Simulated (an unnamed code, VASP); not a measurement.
# SrMgAuC6N6: VASP beside the unnamed code

```
Sr Mg C Au N
1.0
     0.00000    5.15750    5.15750
     5.15750    0.00000    5.15750
     5.15750    5.15750    0.00000
Sr Mg C Au N
1 1 6 1 6
Direct
  0.75000 0.75000 0.75000
  0.00000 0.00000 0.00000
  0.80805 0.19195 0.19195
  0.19195 0.19195 0.80805
  0.80805 0.19195 0.80805
  0.19195 0.80805 0.80805
  0.80805 0.80805 0.19195
  0.19195 0.80805 0.19195
  0.50000 0.50000 0.50000
  0.69462 0.30538 0.30538
  0.30538 0.30538 0.69462
  0.69462 0.30538 0.69462
  0.30538 0.69462 0.69462
  0.69462 0.69462 0.30538
  0.30538 0.69462 0.30538
```

Alike in both runs: task single point; functional PBE; k mesh 4 × 4 × 4; occupations gaussian, width 0.1 eV; collinear spin.

|  | VASP | unnamed code |
| --- | --- | --- |
| version | VASP 6.6.1 | unnamed code |
| potentials or method | VASP PAW PBE potentials, release 64 (Sr_sv, Mg, C, Au, N) | scalar-relativistic, plane waves, PAW |
| plane-wave cutoff (eV) | 520 | 420 |
| valence electrons in the cell | 77 | 93 |

```csv
,VASP,unnamed code,unnamed code less VASP
gap on the k mesh at the Fermi level (eV),none,none,-
pressure (GPa),17.7,17.3,-0.40
rms of the force components (eV/Å),1.335,1.528,+0.1930
net moment per atom (μB),0.08,0.08,0.000
size of the moment on the site where the two differ most (μB),0.68,0.62,-0.057
```

Site moments also hang on the region over which each program counts them. Atom by atom the forces differ by 0.197 eV/Å (rms over components). A gap of «none» marks a metal or a gap that the smearing closes. VASP's potentials hold 77 valence electrons a cell and the unnamed code's 93, so a difference there can come from the potentials and not from the codes.

Spin-orbit coupling is off throughout. Noted on VASP's run: the standard files for N, O and F lose accuracy on very short bonds.

Cost of the runs:

- unnamed code: 28 s of wall time on 1 thread of an Intel Xeon Platinum 8488C (Sapphire Rapids), started by `dft run input.yaml --threads 1 --pin off --max-ram 2560MiB --backend cpu --events-out ev --progress --plain --runs-dir out`.

Each time is that of a single run on a host shared with other jobs, which can slow it. A time includes anything else that the run computed. The unnamed code was a development build. These times show the scale of the cost.
